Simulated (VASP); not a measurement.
CO2:

```
C O
1.0
    -1.95481    1.95481    2.96733
     1.95481   -1.95481    2.96733
     1.95481    1.95481   -2.96733
C O
2 4
Direct
  0.00000 0.00000 0.00000
  0.75000 0.25000 0.50000
  0.37500 0.29235 0.41735
  0.70765 0.12500 0.08265
  0.87500 0.95765 0.58265
  0.04235 0.62500 0.91735
```

Base run:

```yaml
Program: VASP 6.6.1
Functional: r2SCAN
Potentials_or_basis: VASP PAW PBE potentials, release 64 (C, O)
Cutoff: 520 eV
k_mesh: 8 × 8 × 8
Occupations: gaussian, width 0.01 eV
Spin: no spin polarisation
```

Its results: band gap on the k mesh 8.48 eV (least direct gap 8.88 eV); pressure 2.2 GPa; largest force 0.129 eV/Å.

Task: The run is repeated on the same cell with these changes: functional from r2SCAN to PBE; k mesh from 8 × 8 × 8 to 10 × 10 × 10. What comes out?

Result: Band gap on the k mesh 7.74 eV (least direct gap 8.17 eV); pressure 9.2 GPa; largest force 0.341 eV/Å.

Several settings changed at once.

Caveats: the PAW data sets were made with another functional, which shifts forces and pressure a little (at least some runs); the cell stands under pressure (at least some runs).

A k mesh can miss the band edges.

Wall times with 6 atoms in the input: PBE single point, 57 s; r2SCAN single point, 2.8 min. They ran on one MPI rank of Intel Xeon 6975P-C (Granite Rapids). Launch command: `mpirun -np 1 vasp_std > vasp.out`. The times give a sense of scale, and aren't a controlled comparison. The hosts were shared with other jobs.
